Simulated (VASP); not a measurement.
EuBeAl2Si2: single point with PBE

The system is EuBeAl2Si2.

```
Eu Si Al Be
1.0
     2.10539    3.68185    0.01514
    -2.15215    3.70885   -0.02575
     0.07099   -0.01063    7.42775
Eu Si Al Be
1 2 2 1
Direct
  0.96577 0.02027 0.00544
  0.28414 0.39117 0.30143
  0.65048 0.64694 0.72719
  0.33708 0.27669 0.65016
  0.61632 0.72235 0.37331
  0.03497 0.87869 0.55590
```

```yaml
Program: VASP 6.6.1
Task: single point
Functional: PBE
Potentials_or_basis: VASP PAW PBE potentials, release 64 (Eu, Si, Al, Be)
Cutoff: 520 eV
k_mesh: 5 × 5 × 3, shifted
Occupations: fermi-dirac, width 0.1 eV
Spin: collinear spin, ferromagnetic start
Starting_moments: "[7.44, -0.02, -0.02, -0.01, 0.0, -0.01] μB"
Dipole_correction: no
Further_INCAR_settings: ALGO = Normal; EDIFF = 1e-06; NBANDS = 30
```

* Pressure: -2.2 GPa
* Largest force: 0.019 eV/Å
* Band gap on the k mesh: zero (filled and empty bands overlap)
* Net moment: 6.97 μB per cell
* Site moments: Eu +6.56; Si -0.02; Al -0.01, -0.00; Be -0.01 μB
* Valence electrons inside the program's atomic spheres: Eu 14.71; Si 1.66, 1.65; Al 0.79, 0.78; Be 0.90

Forces in eV/Å, atoms in the order of the input:
```
Eu  -0.015  0.004 -0.004
Si   0.002  0.000  0.017
Si   0.005  0.003  0.004
Al   0.012 -0.008 -0.004
Al   0.009 -0.005 -0.017
Be  -0.013  0.006  0.003
```

Stress tensor (GPa, compression positive):
```
 1.55  0.45  1.32
 0.45  0.20 -1.20
 1.32 -1.20 -8.31
```

Levels at points of the mesh, in eV from the Fermi level:
Spin up:
```csv
k point,band 17,band 18,band 19,band 20,band 21,band 22,band 23,band 24
"(0.50, 0.00, 0.50)",-0.51,-0.50,-0.48,-0.38,-0.32,0.78,1.00,1.53
```
Spin down:
| k point | band 11 | band 12 | band 13 | band 14 | band 15 | band 16 |
| --- | --- | --- | --- | --- | --- | --- |
| (0.50, 0.00, 0.50) | -2.53 | -1.60 | -1.43 | -0.60 | 1.07 | 1.27 |

Run time: 4.6 min on 1 thread of AMD EPYC 7R13 Processor (Zen 3), on a shared host, peak memory 0.41 GiB.

Caveat: the stress differs along the axes, from -8 to 2 GPa; spin-orbit coupling is left out, which moves the levels of the heavy elements; semilocal functionals describe open f shells poorly, which spoils levels, moments and volumes. The state reached can hang on the start; a lower one may exist.
